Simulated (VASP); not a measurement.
# GaH (Pmmn) in VASP: relaxation of cell and atoms with PBE

Aim: the relaxation of cell and atoms of GaH with PBE.

All numbers are computed with VASP 6.6.1; they aren't measurements. Logs are shortened: lines on timing, memory, paths and dates and some standing lists are left out, and cuts for length are marked.

**1. The cell of the first run**

It takes space group Pmmn (No. 59, orthorhombic). The conventional cell has a = 2.926 Å, b = 4.717 Å, c = 4.088 Å, α = 90.00°, β = 90.00°, γ = 90.00°. Ga (site symmetry mm2) has 6 H at 2.51 to 2.65 Å and 6 Ga at 2.90 to 2.93 Å within 3.3 Å. Within 3.3 Å of H (site symmetry mm2) lie 6 Ga at 2.51 to 2.65 Å and 6 H at 2.90 to 2.93 Å.

The cell was generated, and may not be a known phase.

**2. Relaxation of cell and atoms, PBE**

Contents of INCAR:

```
PREC = Accurate
ENCUT = 600
EDIFF = 1E-7
ISMEAR = 0
SIGMA = 0.15
LREAL = False
LASPH = True
NELM = 100
ALGO = Normal
ISIF = 3
LWAVE = False
LCHARG = False
GGA = PE
IBRION = 2
NSW = 36
EDIFFG = -0.08
```

Contents of KPOINTS:

```
Automatic mesh
0
Gamma
  5 3 4
```

Contents of POSCAR:

```
GaH
1.0
    2.9263458100      0.0000000000      0.0000000000
    0.0000000000      4.7168778200      0.0000000000
    0.0000000000      0.0000000000      4.0884642200
Ga H
2 2
Direct
    0.5000000000      0.0000000000      0.8983989100
    0.0000000000      0.5000000000      0.1016010900
    0.0000000000      0.0000000000      0.3959658200
    0.5000000000      0.5000000000      0.6040341800
```

Potentials or basis: VASP PAW PBE potentials, release 64 (Ga_d, H).

Launch:

```
$ cat potpaw_PBE.64/Ga_d/POTCAR potpaw_PBE.64/H/POTCAR > POTCAR
$ mpirun -np 1 vasp_std > vasp.out
```

OUTCAR:

```text
PREC = Accurate
   ENCUT = 600
   EDIFF = 1E-7
   ISMEAR = 0
   LREAL = False
   LASPH = True
   NELM = 100
   ISIF = 3
   GGA = PE
   IBRION = 2
   NSW = 36
   EDIFFG = -0.08

 ion  position               nearest neighbor table
   1  0.500  0.000  0.898-   2 2.90   2 2.90   2 2.90   2 2.90
   2  0.000  0.500  0.102-   1 2.90   1 2.90   1 2.90   1 2.90
   3  0.000  0.000  0.396-
   4  0.500  0.500  0.604-

  LATTYP: Found a simple orthorhombic cell.
 ALAT       =     2.9263458100
 B/A-ratio  =     1.3971227208
 C/A-ratio  =     1.6118661724

  Lattice vectors:

 A1 = (  -2.9263458100,   0.0000000000,   0.0000000000)
 A2 = (   0.0000000000,   0.0000000000,   4.0884642200)
 A3 = (   0.0000000000,   4.7168778200,   0.0000000000)

Analysis of symmetry for initial positions (statically):
=====================================================================
 Subroutine PRICEL returns:
 Original cell was already a primitive cell.

 Routine SETGRP: Setting up the symmetry group for a
 simple orthorhombic supercell.

 Subroutine GETGRP returns: Found  8 space group operations
 (whereof  4 operations were pure point group operations)
 out of a pool of  8 trial point group operations.

The static configuration has the point symmetry C_2v.
 The point group associated with its full space group is D_2h.

Analysis of symmetry for dynamics (positions and initial velocities):
=====================================================================
 Subroutine PRICEL returns:
 Original cell was already a primitive cell.

 Routine SETGRP: Setting up the symmetry group for a
 simple orthorhombic supercell.

 Subroutine GETGRP returns: Found  8 space group operations
 (whereof  4 operations were pure point group operations)
 out of a pool of  8 trial point group operations.

The dynamic configuration has the point symmetry C_2v.
 The point group associated with its full space group is D_2h.

 Subroutine INISYM returns: Found  8 space group operations
 (whereof  4 operations are pure point group operations),
 and found     1 'primitive' translations

----------------------------------------------------------------------------------------

                                     Primitive cell

  volume of cell :      56.4340

  direct lattice vectors                    reciprocal lattice vectors
     2.926345810  0.000000000  0.000000000     0.341723113  0.000000000  0.000000000
     0.000000000  4.716877820  0.000000000     0.000000000  0.212004643  0.000000000
     0.000000000  0.000000000  4.088464220     0.000000000  0.000000000  0.244590620

  length of vectors
     2.926345810  4.716877820  4.088464220     0.341723113  0.212004643  0.244590620

  position of ions in fractional coordinates (direct lattice)
     0.500000000  0.000000000  0.898398910
     0.000000000  0.500000000  0.101601090
     0.000000000  0.000000000  0.395965820
     0.500000000  0.500000000  0.604034180

  ion indices of the primitive-cell ions
   primitive index   ion index
                 1           1
                 2           2
                 3           3
                 4           4

----------------------------------------------------------------------------------------

 KPOINTS: Automatic mesh

Automatic generation of k-mesh.
 Grid dimensions read from file:
 generate k-points for:    5    3    4

 Generating k-lattice:

  Cartesian coordinates                     Fractional coordinates (reciprocal lattice)
     0.068344623  0.000000000  0.000000000     0.200000000  0.000000000  0.000000000
     0.000000000  0.070668214  0.000000000     0.000000000  0.333333333  0.000000000
     0.000000000  0.000000000  0.061147655     0.000000000  0.000000000  0.250000000

  Length of vectors
     0.068344623  0.070668214  0.061147655

  Shift w.r.t. Gamma in fractional coordinates (k-lattice)
     0.000000000  0.000000000  0.000000000

 Subroutine IBZKPT returns following result:
 ===========================================

 Found     18 irreducible k-points:

 Following reciprocal coordinates:
            Coordinates               Weight
  0.000000  0.000000  0.000000      1.000000
  0.200000  0.000000  0.000000      2.000000
  0.400000  0.000000  0.000000      2.000000
  0.000000  0.333333  0.000000      2.000000
  0.200000  0.333333  0.000000      4.000000
  0.400000  0.333333  0.000000      4.000000
[... 10 lines left out ...]
  0.200000  0.333333  0.500000      4.000000
  0.400000  0.333333  0.500000      4.000000
   k-points           NKPTS =     18   k-points in BZ     NKDIM =     18   number of bands    NBANDS=     18
   number of dos      NEDOS =    301   number of ions     NIONS =      4
   total plane-waves  NPLWV =  34560
   dimension x,y,z NGX =    24 NGY =   40 NGZ =   36
   dimension x,y,z NGXF=    48 NGYF=   80 NGZF=   72
   ions per type =               2   2
   NGX,Y,Z   is equivalent  to a cutoff of  13.63, 14.10, 14.64 a.u.
   NGXF,Y,Z  is equivalent  to a cutoff of  27.27, 28.20, 29.28 a.u.
 SYSTEM =  unknown system
   PREC   = accura    normal or accurate (medium, high low for compatibility)
   ISTART =      0    job   : 0-new  1-cont  2-samecut
   ICHARG =      2    charge: 1-file 2-atom 10-const
   ISPIN  =      1    spin polarized calculation?
   LNONCOLLINEAR =      F non collinear calculations
   LSORBIT =      F    spin-orbit coupling
   LASPH  =      T    aspherical Exc in radial PAW
   ENCUT  =  600.0 eV  44.10 Ry    6.64 a.u.   5.84  9.42  8.17*2*pi/ulx,y,z
   NELM   =    100;   NELMIN=  2; NELMDL= -5     # of ELM steps
   EDIFF  = 0.1E-06   stopping-criterion for ELM
   LREAL  =      F    real-space projection
   EDIFFG = -.8E-01   stopping-criterion for IOM
   NSW    =     36    number of steps for IOM
   IBRION =      2    ionic relax: 0-MD 1-quasi-New 2-CG
   NFREE  =      1    steps in history (QN), initial steepest desc. (CG)
   ISIF   =      3    stress and relaxation
   ISYM   =      2    0-nonsym 1-usesym 2-fastsym
   POTIM  = 0.5000    time-step for ionic-motion
   TEBEG  =    0.0;   TEEND  =   0.0 temperature during run
   PSTRESS=    0.0 pullay stress
   NELECT =      28.0000    total number of electrons
   NUPDOWN=      -1.0000    fix difference up-down
   EMIN   =  10.00;   EMAX   =-10.00  energy-range for DOS
   EFERMI =   0.00;   METHOD = LEGACY
   ISMEAR =     0;   SIGMA  =   0.15  broadening in eV -4-tet -1-fermi 0-gaus
   EFERMI_NEDOS =   21; number of points for ismear=-14 and -15
   IALGO  =     38    algorithm
   IMIX   =      4    mixing-type and parameters
     AMIX     =   0.40;   BMIX     =  1.00
     AMIX_MAG =   1.60;   BMIX_MAG =  1.00
  volume/ion in A,a.u.               =      14.11        95.21
  Fermi-wavevector in a.u.,A,eV,Ry     =   1.296027  2.449136 22.853512  1.679686
  Thomas-Fermi vector in A             =   2.427509
   LORBIT       =      0    0 simple, 1 ext, 2 COOP (PROOUT), +10 PAW based schemes
   GGA     = PE    functional components
   LHFCALC =     F    Hartree Fock is set to
   AEXX    =    0.0000 exact exchange contribution
   IVDW    =     0    specifies the selected vdW correction
   LEPSILON=     F    determine dielectric tensor
   LRPA    =     F    only Hartree local field effects (RPA)
 conjugate gradient relaxation of ions
 non-spin polarized calculation
 Gauss-broadening in eV      SIGMA  =   0.15
  energy-cutoff  :      600.00
  volume of cell :       56.43
 maximum number of plane-waves:      1902
 NGX is ok and might be reduce to    24

--------------------------------------- Ionic step        1  -------------------------------------------

 number of electron      27.9999995 magnetization

 Free energy of the ion-electron system (eV)
  ---------------------------------------------------
  ext. energy  EPLUGINS =         0.00000000
  ---------------------------------------------------
  free energy    TOTEN  =       -10.20629265 eV

  energy without entropy =      -10.19634457  energy(sigma->0) =      -10.20131861

 E-fermi :   2.6586     XC(G=0):  -9.7763

 val. band max:        2.4963989275   @ k =   0.0000   0.3333   0.0000
 cond. band min:       2.6694763451   @ k =   0.0000   0.3333   0.0000
 fundamental gap:      0.1730774176
 Fermi energy:         2.6586262232

 k-point     1 :       0.0000    0.0000    0.0000
  band No.  band energies     occupation
      1     -12.2127      2.00000
      2     -12.1058      2.00000
      3     -12.0625      2.00000
      4     -12.0229      2.00000
      5     -11.9920      2.00000
      6     -11.9872      2.00000
[... 10 lines left out ...]
     17       7.4527      0.00000
     18       9.8719      0.00000
[... 462 lines left out ...]
  FREE ENERGIE OF THE ION-ELECTRON SYSTEM (eV)
  ---------------------------------------------------
  free  energy   TOTEN  =       -10.7631109586 eV

  energy  without entropy=      -10.7534029262  energy(sigma->0) =      -10.75825694

[... ionic steps 4 to 16 ...]

--------------------------------------- Ionic step       17  -------------------------------------------

 number of electron      27.9999998 magnetization

 E-fermi :   4.2516     XC(G=0): -10.3957

 val. band max:        4.0411123407   @ k =   0.2000   0.3333   0.0000
 cond. band min:       4.2744757349   @ k =   0.0000   0.0000   0.0000
 fundamental gap:      0.2333633941
 Fermi energy:         4.2516377267

 k-point     1 :       0.0000    0.0000    0.0000
  band No.  band energies     occupation
      1     -10.9200      2.00000
      2     -10.8174      2.00000
      3     -10.7121      2.00000
      4     -10.7012      2.00000
      5     -10.6521      2.00000
      6     -10.6465      2.00000
[... 10 lines left out ...]
     17      11.3915      0.00000
     18      13.1482      0.00000
[... 428 lines left out ...]
  energy  without entropy=      -11.0634091693  energy(sigma->0) =      -11.06808771

--------------------------------------- Ionic step       19  -------------------------------------------

 number of electron      28.0000005 magnetization

 Free energy of the ion-electron system (eV)
  ---------------------------------------------------
  ext. energy  EPLUGINS =         0.00000000
  ---------------------------------------------------
  free energy    TOTEN  =       -11.07509356 eV

  energy without entropy =      -11.06568765  energy(sigma->0) =      -11.07039061

 E-fermi :   4.0673     XC(G=0): -10.2863

 val. band max:        4.0667913795   @ k =   0.0000   0.0000   0.0000
 cond. band min:       4.1186448909   @ k =   0.4000   0.3333   0.5000
 fundamental gap:      0.0518535114
 Fermi energy:         4.0672922042

 k-point     1 :       0.0000    0.0000    0.0000
  band No.  band energies     occupation
      1     -11.0879      2.00000
      2     -10.9885      2.00000
      3     -10.9019      2.00000
      4     -10.8831      2.00000
      5     -10.8504      2.00000
      6     -10.8345      2.00000
[... 10 lines left out ...]
     17      10.9524      0.00000
     18      12.7355      0.00000
[... 386 lines left out ...]
  FREE ENERGIE OF THE ION-ELECTRON SYSTEM (eV)
  ---------------------------------------------------
  free  energy   TOTEN  =       -11.0750935573 eV

  energy  without entropy=      -11.0656876530  energy(sigma->0) =      -11.07039061

 reached required accuracy - stopping structural energy minimisation
```

Run time: 7.5 min. Hardware: 1 thread of Intel Xeon 8259CL, shared host; peak memory 0.2 GiB.

What came out:

```yaml
Free_energy: -11.0751 eV
Relaxed_volume: 12.40 Å³/atom
Relaxed_cell: a = 2.879 Å, b = 4.955 Å, c = 3.477 Å, α = 90.00°, β = 90.00°, γ = 90.00°
Space_group_after_relaxing_to_0.1_Å: Pmmn (No. 59)
Energy_gained_by_relaxing: 217.2 meV/atom
Ionic_steps: 19
Pressure_after_relaxing: -0.2 GPa
Largest_force_after_relaxing: 0.065 eV/Å
Band_gap_on_the_k_mesh: zero (bands 14 and 15 overlap by 1.69 eV)
```

Forces in eV/Å, atoms in the order of the input:
```
Ga   0.000  0.000  0.065
Ga   0.000  0.000 -0.065
H    0.000  0.000  0.020
H    0.000  0.000 -0.020
```

Stress tensor (GPa, compression positive):
```
-1.02  0.00  0.00
 0.00  0.16  0.00
 0.00  0.00  0.29
```

The path:
```csv
step,energy change (eV),largest force (eV/Å),pressure (GPa),volume (Å³)
1,0.0000,0.4460,-6.37,56.43
2,-0.2708,0.4894,-4.77,51.94
3,-0.5568,0.3295,-0.42,45.27
4,0.4280,0.3477,35.93,33.21
5,-0.5775,0.3055,1.78,43.65
6,-0.5820,0.3184,3.52,42.62
7,-0.6462,0.3670,3.62,43.04
8,-0.6614,0.3624,3.78,43.20
9,-0.6410,0.2943,4.22,43.48
10,-0.6623,0.3260,3.87,43.32
11,-0.7200,0.3126,-0.01,46.38
12,-0.7246,0.3159,-1.24,47.73
13,-0.7673,0.3040,-1.20,47.59
14,-0.8027,0.2271,1.57,47.07
15,-0.8100,0.1903,0.59,47.21
16,-0.8334,0.1781,0.75,47.56
17,-0.8604,0.1952,1.35,48.41
18,-0.8665,0.0600,-0.91,50.24
19,-0.8688,0.0651,-0.19,49.59
```

Final structure:
```xyz
4
Lattice="2.8788 0.0000 0.0000 0.0000 4.9546 0.0000 0.0000 0.0000 3.4768" Properties=species:S:1:pos:R:3 pbc="T T T"
Ga    1.4394    0.0000    3.0406
Ga    0.0000    2.4773    0.4363
H     0.0000    0.0000    1.8527
H     1.4394    2.4773    1.6241
```

Levels at points of the mesh, in eV from the Fermi level:
```tsv
k point	band 11	band 12	band 13	band 14	band 15	band 16	band 17	band 18
(0.00, 0.00, 0.00)	-11.09	-6.70	-3.05	0.00	2.75	4.36	6.89	8.67
(0.00, 0.00, 0.50)	-8.34	-8.16	-3.90	-1.64	-1.17	2.30	8.66	9.32
```

Caveat: the k points lie up to 0.45 Å⁻¹ apart in the final cell, too coarse for converged energies and pressures of a metal; the relaxation stopped at a loose force limit of 0.08 eV/Å, so its end isn't a converged minimum.

The gap in the log of VASP goes by the Fermi energy; the results here count the filled bands.